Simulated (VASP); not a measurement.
Wanted: the native input for a VASP 6.6.1 run.

```
Task                   : single point
Functional             : PBE
Potentials or basis    : VASP PAW PBE potentials, release 64 (Cr_pv)
Cutoff                 : 520 eV
k mesh                 : 17 × 17 × 17
Occupations            : fermi-dirac, width 0.1 eV
Spin                   : no spin polarisation
Dipole correction      : no
Further INCAR settings : ALGO = Normal; EDIFF = 1e-07; NBANDS = 12
```

The structure of Cr lies in POSCAR:

```
Cr
1.0
    0.0000000000      1.7877482896      1.7877482896
    1.7877482896      0.0000000000      1.7877482896
    1.7877482896      1.7877482896      0.0000000000
Cr
1
Direct
    0.0000000000      0.0000000000      0.0000000000
```

This cell differs from its parent crystal: volume scaled by 0.96.

The input as run:

INCAR

```
  PREC = Accurate
  ENCUT = 520
  EDIFF = 1E-7
  ISMEAR = -1
  SIGMA = 0.1
  LREAL = F
  LASPH = T
  NELM = 100
  ALGO = Normal
  ISIF = 2
  LWAVE = F
  LCHARG = F
  GGA = PE
  NBANDS = 12
```

KPOINTS

```
Automatic mesh
0
Gamma
  17 17 17
```

Potentials or basis: VASP PAW PBE potentials, release 64 (Cr_pv).

Command:

```sh
$ cat potpaw_PBE.64/Cr_pv/POTCAR > POTCAR
$ mpirun -np 1 vasp_std > vasp.out
```

It gave:

* Pressure: 9.9 GPa
* Band gap on the k mesh: zero (band 6 reaches 13.50 eV, above the bottom of band 7 at 10.42 eV)

Caveat: the run has no spin polarisation.

It took 16 s on 1 thread of Intel Xeon 6975P-C (shared host), peak memory 0.14 GiB.
